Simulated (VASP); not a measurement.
# SnO (P-1) in VASP: single point with PBE+D3(BJ)

Aim: the single point of SnO with PBE+D3(BJ).

Program: VASP 6.6.1. These are calculated values, not measurements. Logs are shortened: lines on timing, memory, paths and dates and some standing lists are left out, and cuts for length are marked.

## (1) The cell of the first run

The typed cell holds 8 atoms: a = 3.859 Å, b = 3.813 Å, c = 9.517 Å, α = 89.98°, β = 89.97°, γ = 90.01°.

## (2) Single point, PBE+D3(BJ)

The input, INCAR:

```
PREC = Accurate
ENCUT = 520
EDIFF = 1E-6
ISMEAR = 0
SIGMA = 0.15
LREAL = F
LASPH = T
NELM = 100
ALGO = Fast
ISIF = 2
LWAVE = F
LCHARG = F
GGA = PE
IVDW = 12
NBANDS = 50
```

The input, KPOINTS:

```
Automatic mesh
0
Gamma
  10 10 4
```

The input, POSCAR:

```
SnO
1.0
    2.7297819431     -2.7276965705      0.0007013087
    2.6948064415      2.6981403192      0.0005673094
    0.0034648325     -0.0013199269      9.5170554312
Sn O
4 4
Direct
    0.9998667380     -0.0000742547      0.0002704921
   -0.0001272869      0.9999266614      0.5002731367
    0.5001367999      0.5000741707      0.2567295835
    0.5001298058      0.5000730843      0.7567267810
   -0.0000221454      0.5000135290      0.3773428745
    0.9999747722      0.5000134317      0.8773407280
    0.5000228886      0.9999868092      0.3796593285
    0.5000184279     -0.0000134316      0.8796570756
```

Potentials or basis: VASP PAW PBE potentials, release 64 (Sn_d, O).

Started as:

```console
cat potpaw_PBE.64/Sn_d/POTCAR potpaw_PBE.64/O/POTCAR > POTCAR
mpirun -np 1 vasp_std > vasp.out
```

OUTCAR:

```text
PREC = Accurate
   ENCUT = 520
   EDIFF = 1E-6
   ISMEAR = 0
   LREAL = F
   LASPH = T
   NELM = 100
   ISIF = 2
   GGA = PE
   IVDW = 12
 IVDW          = 12

 ion  position               nearest neighbor table
   1  1.000  1.000  0.000-   6 2.24   6 2.24   8 2.25   8 2.25   4 3.57   4 3.57   4 3.57   4 3.57
                             3 3.65   3 3.65   3 3.65   3 3.65
   2  1.000  1.000  0.500-   5 2.24   5 2.24   7 2.25   7 2.25   3 3.57   3 3.57   3 3.57   3 3.57
                             4 3.65   4 3.65   4 3.65   4 3.65
   3  0.500  0.500  0.257-   7 2.24   7 2.24   5 2.25   5 2.25   2 3.57   2 3.57   2 3.57   2 3.57
                             1 3.65   1 3.65   1 3.65   1 3.65
   4  0.500  0.500  0.757-   8 2.24   8 2.24   6 2.25   6 2.25   1 3.57   1 3.57   1 3.57   1 3.57
                             2 3.65   2 3.65   2 3.65   2 3.65
   5  1.000  0.500  0.377-   2 2.24   2 2.24   3 2.25   3 2.25
   6  1.000  0.500  0.877-   1 2.24   1 2.24   4 2.25   4 2.25
   7  0.500  1.000  0.380-   3 2.24   3 2.24   2 2.25   2 2.25
   8  0.500  1.000  0.880-   4 2.24   4 2.24   1 2.25   1 2.25

  LATTYP: Found a triclinic cell.
 ALAT       =    10.9543676560
 B/A-ratio  =     0.3522814399
 C/A-ratio  =     0.3481159402
 COS(alpha) =     0.0002360523
 COS(beta)  =     0.3484666083
 COS(gamma) =     0.3518968159

  Lattice vectors:

 A1 = (   0.0315106691,  -5.4245169628,  -9.5169214319)
 A2 = (   2.7297819431,  -2.7276965705,   0.0007013087)
 A3 = (  -2.6948064415,  -2.6981403192,  -0.0005673094)

Analysis of symmetry for initial positions (statically):
=====================================================================
 Subroutine PRICEL returns:
 Original cell was already a primitive cell.

 Routine SETGRP: Setting up the symmetry group for a
 triclinic supercell.

 Subroutine GETGRP returns: Found  2 space group operations
 (whereof  1 operations were pure point group operations)
 out of a pool of  2 trial point group operations.

The static configuration has the point symmetry C_1 .
 The point group associated with its full space group is S_2 .

Analysis of symmetry for dynamics (positions and initial velocities):
=====================================================================
 Subroutine PRICEL returns:
 Original cell was already a primitive cell.

 Routine SETGRP: Setting up the symmetry group for a
 triclinic supercell.

 Subroutine GETGRP returns: Found  2 space group operations
 (whereof  1 operations were pure point group operations)
 out of a pool of  2 trial point group operations.

The dynamic configuration has the point symmetry C_1 .
 The point group associated with its full space group is S_2 .

 Subroutine INISYM returns: Found  2 space group operations
 (whereof  1 operations are pure point group operations),
 and found     1 'primitive' translations

----------------------------------------------------------------------------------------

                                     Primitive cell

  volume of cell :     140.0525

  direct lattice vectors                    reciprocal lattice vectors
     2.729781943 -2.727696571  0.000701309     0.183348055 -0.183121487 -0.000092148
     2.694806441  2.698140319  0.000567309     0.185356494  0.185498192 -0.000041755
     0.003464832 -0.001319927  9.517055431    -0.000024560  0.000002437  0.105074526

  length of vectors
     3.859020411  3.813389996  9.517056153     0.259133165  0.262233885  0.105074529

  position of ions in fractional coordinates (direct lattice)
     0.999866738  0.999925745  0.000270492
     0.999872713  0.999926661  0.500273137
     0.500136800  0.500074171  0.256729583
     0.500129806  0.500073084  0.756726781
     0.999977855  0.500013529  0.377342875
     0.999974772  0.500013432  0.877340728
     0.500022889  0.999986809  0.379659328
     0.500018428  0.999986568  0.879657076

  ion indices of the primitive-cell ions
   primitive index   ion index
                 1           1
                 2           2
                 3           3
                 4           4
                 5           5
                 6           6
                 7           7
                 8           8

----------------------------------------------------------------------------------------

 KPOINTS: Automatic mesh

Automatic generation of k-mesh.
 Grid dimensions read from file:
 generate k-points for:   10   10    4

 Generating k-lattice:

  Cartesian coordinates                     Fractional coordinates (reciprocal lattice)
     0.018334806 -0.018312149 -0.000009215     0.100000000 -0.000000000 -0.000000000
     0.018535649  0.018549819 -0.000004176    -0.000000000  0.100000000 -0.000000000
    -0.000006140  0.000000609  0.026268631     0.000000000  0.000000000  0.250000000

  Length of vectors
     0.025913316  0.026223389  0.026268632

  Shift w.r.t. Gamma in fractional coordinates (k-lattice)
     0.000000000  0.000000000  0.000000000

 Subroutine IBZKPT returns following result:
 ===========================================

 Found    204 irreducible k-points:

 Following reciprocal coordinates:
            Coordinates               Weight
  0.000000  0.000000  0.000000      1.000000
  0.100000 -0.000000  0.000000      2.000000
  0.200000 -0.000000  0.000000      2.000000
  0.300000 -0.000000  0.000000      2.000000
  0.400000 -0.000000  0.000000      2.000000
  0.500000 -0.000000  0.000000      1.000000
[... 16 lines left out ...]
 -0.400000  0.200000 -0.000000      2.000000
 -0.300000  0.200000  0.000000      2.000000
 [... further k-points ...]
   k-points           NKPTS =    204   k-points in BZ     NKDIM =    204   number of bands    NBANDS=     50
   number of dos      NEDOS =    301   number of ions     NIONS =      8
   total plane-waves  NPLWV =  60480
   dimension x,y,z NGX =    30 NGY =   28 NGZ =   72
   dimension x,y,z NGXF=    60 NGYF=   56 NGZF=  144
   ions per type =               4   4
   NGX,Y,Z   is equivalent  to a cutoff of  12.92, 12.21, 12.58 a.u.
   NGXF,Y,Z  is equivalent  to a cutoff of  25.85, 24.41, 25.15 a.u.
 SYSTEM =  unknown system
   PREC   = accura    normal or accurate (medium, high low for compatibility)
   ISTART =      0    job   : 0-new  1-cont  2-samecut
   ICHARG =      2    charge: 1-file 2-atom 10-const
   ISPIN  =      1    spin polarized calculation?
   LNONCOLLINEAR =      F non collinear calculations
   LSORBIT =      F    spin-orbit coupling
   LASPH  =      T    aspherical Exc in radial PAW
   ENCUT  =  520.0 eV  38.22 Ry    6.18 a.u.   7.18  7.09 17.70*2*pi/ulx,y,z
   NELM   =    100;   NELMIN=  2; NELMDL= -5     # of ELM steps
   EDIFF  = 0.1E-05   stopping-criterion for ELM
   LREAL  =      F    real-space projection
   EDIFFG = 0.1E-04   stopping-criterion for IOM
   NSW    =      0    number of steps for IOM
   IBRION =     -1    ionic relax: 0-MD 1-quasi-New 2-CG
   NFREE  =      0    steps in history (QN), initial steepest desc. (CG)
   ISIF   =      2    stress and relaxation
   ISYM   =      2    0-nonsym 1-usesym 2-fastsym
   POTIM  = 0.5000    time-step for ionic-motion
   TEBEG  =    0.0;   TEEND  =   0.0 temperature during run
   PSTRESS=    0.0 pullay stress
   NELECT =      80.0000    total number of electrons
   NUPDOWN=      -1.0000    fix difference up-down
   EMIN   =  10.00;   EMAX   =-10.00  energy-range for DOS
   EFERMI =   0.00;   METHOD = LEGACY
   ISMEAR =     0;   SIGMA  =   0.15  broadening in eV -4-tet -1-fermi 0-gaus
   EFERMI_NEDOS =   21; number of points for ismear=-14 and -15
   IALGO  =     68    algorithm
   IMIX   =      4    mixing-type and parameters
     AMIX     =   0.40;   BMIX     =  1.00
     AMIX_MAG =   1.60;   BMIX_MAG =  1.00
  volume/ion in A,a.u.               =      17.51       118.14
  Fermi-wavevector in a.u.,A,eV,Ry     =   1.358338  2.566887 25.103870  1.845082
  Thomas-Fermi vector in A             =   2.485180
   LORBIT       =      0    0 simple, 1 ext, 2 COOP (PROOUT), +10 PAW based schemes
   GGA     = PE    functional components
   LHFCALC =     F    Hartree Fock is set to
   AEXX    =    0.0000 exact exchange contribution
   IVDW    =    12    specifies the selected vdW correction
   LEPSILON=     F    determine dielectric tensor
   LRPA    =     F    only Hartree local field effects (RPA)
 non-spin polarized calculation
 RMM-DIIS sequential band-by-band and
 Gauss-broadening in eV      SIGMA  =   0.15
  energy-cutoff  :      520.00
  volume of cell :      140.05
 maximum number of plane-waves:      3804
 NGX is ok and might be reduce to    30

 number of electron      80.0000003 magnetization

 Free energy of the ion-electron system (eV)
  ---------------------------------------------------
  ext. energy  EPLUGINS =         0.00000000
  ---------------------------------------------------
  free energy    TOTEN  =       -45.37800733 eV

  energy without entropy =      -45.37561742  energy(sigma->0) =      -45.37681237

 E-fermi :   7.1978     XC(G=0): -10.2809

 val. band max:        7.1082152568   @ k =   0.0000   0.1000   0.0000
 cond. band min:       7.3481960569   @ k =   0.5000   0.5000   0.2500
 fundamental gap:      0.2399808001
 Fermi energy:         7.1977652091

 k-point     1 :       0.0000    0.0000    0.0000
  band No.  band energies     occupation
      1     -14.8270      2.00000
      2     -14.8060      2.00000
      3     -14.4461      2.00000
      4     -14.4348      2.00000
      5     -14.4339      2.00000
      6     -14.4253      2.00000
[... 42 lines left out ...]
     49      12.9401      0.00000
     50      13.7925      0.00000

 k-point     2 :       0.1000   -0.0000    0.0000
  band No.  band energies     occupation
      1     -14.8211      2.00000
      2     -14.8022      2.00000
      3     -14.4465      2.00000
      4     -14.4330      2.00000
      5     -14.4313      2.00000
      6     -14.4248      2.00000
[... 42 lines left out ...]
     49      12.6726      0.00000
     50      13.1184      0.00000

 k-point     3 :       0.2000   -0.0000    0.0000
  band No.  band energies     occupation
      1     -14.8042      2.00000
      2     -14.7916      2.00000
      3     -14.4914      2.00000
      4     -14.4564      2.00000
      5     -14.4273      2.00000
      6     -14.4238      2.00000
[... 42 lines left out ...]
     49      12.5394      0.00000
     50      13.2517      0.00000

 k-point     4 :       0.3000   -0.0000    0.0000
  band No.  band energies     occupation
      1     -14.7775      2.00000
      2     -14.7743      2.00000
      3     -14.5740      2.00000
      4     -14.5400      2.00000
      5     -14.4265      2.00000
      6     -14.4182      2.00000
[... 999 lines left out ...]
 k-point    23 :      -0.4000    0.2000   -0.0000
  band No.  band energies     occupation
      1     -14.7515      2.00000
      2     -14.7461      2.00000
      3     -14.6684      2.00000
      4     -14.6646      2.00000
      5     -14.4239      2.00000
      6     -14.4162      2.00000
[... 42 lines left out ...]
     49      13.4435      0.00000
     50      13.7673      0.00000

 k-point    24 :      -0.3000    0.2000    0.0000
  band No.  band energies     occupation
      1     -14.7755      2.00000
      2     -14.7671      2.00000
      3     -14.6104      2.00000
      4     -14.5997      2.00000
      5     -14.4284      2.00000
      6     -14.4225      2.00000
[... 42 lines left out ...]
     49      13.2865      0.00000
     50      13.4655      0.00000

 [... further k-points ...]

------------------------ aborting loop because EDIFF is reached ----------------------------------------

 Edisp (eV)   -1.87989

 E8    (eV) :    -0.8157

  FORCE on cell =-STRESS in cart. coord.  units (eV):
  Direction    XX          YY          ZZ          XY          YZ          ZX
  --------------------------------------------------------------------------------------
  -------------------------------------------------------------------------------------
  Total       0.18775     0.15389     0.18764     0.05949     0.00367    -0.01455
  in kB       2.14777     1.76043     2.14659     0.68057     0.04199    -0.16646
  external pressure =        2.02 kB  Pullay stress =        0.00 kB

 VOLUME and BASIS-vectors are now :
 -----------------------------------------------------------------------------
  energy-cutoff  :      520.00
  volume of cell :      140.05
      direct lattice vectors                 reciprocal lattice vectors
     2.729781943 -2.727696571  0.000701309     0.183348055 -0.183121487 -0.000092148
     2.694806441  2.698140319  0.000567309     0.185356494  0.185498192 -0.000041755
     0.003464832 -0.001319927  9.517055431    -0.000024560  0.000002437  0.105074526

 POSITION                                       TOTAL-FORCE (eV/Angst)
 -----------------------------------------------------------------------------------
      5.42403     -0.02939      0.00384         0.000183     -0.000101      0.079077
      5.42578     -0.03007      4.76240         0.000130     -0.000076      0.079004
      2.71376     -0.01529      2.44394        -0.000183      0.000101     -0.079077
      2.71547     -0.01593      7.20245        -0.000130      0.000076     -0.079004
      4.07847     -1.37903      3.59218         0.000123     -0.000125     -0.001010
      4.08019     -1.37968      8.35069         0.000097     -0.000121     -0.001081
      4.06104      1.33369      3.61416        -0.000097      0.000121      0.001081
      4.06276      1.33304      8.37266        -0.000123      0.000125      0.001010
 -----------------------------------------------------------------------------------
    total drift:                                0.039928     -0.042529      0.002570

  FREE ENERGIE OF THE ION-ELECTRON SYSTEM (eV)
  ---------------------------------------------------
  free  energy   TOTEN  =       -47.2578956500 eV

  energy  without entropy=      -47.2555057451  energy(sigma->0) =      -47.25670070
```

Run time: 40 min. Hardware: 1 thread of Oxide Virtual Turin-like, shared host; peak memory 0.95 GiB.

Results:

```yaml
Free_energy: -47.2579 eV
Pressure: 0.2 GPa
Largest_force: 0.079 eV/Å
Band_gap_on_the_k_mesh: zero (bands 40 and 41 overlap by 0.01 eV)
Dispersion_energy_per_atom: -0.235 eV
```

Forces in eV/Å, atoms in the order of the input:
```
Sn   0.000  0.000  0.079
Sn   0.000  0.000  0.079
Sn   0.000  0.000 -0.079
Sn   0.000  0.000 -0.079
O    0.000  0.000 -0.001
O    0.000  0.000 -0.001
O    0.000  0.000  0.001
O    0.000  0.000  0.001
```

Caveat: semilocal functionals underestimate gaps, and a narrow one can read as zero; spin-orbit coupling is left out, which moves the levels of the heavy elements.

The gap in the log of VASP goes by the Fermi energy; the results here count the filled bands.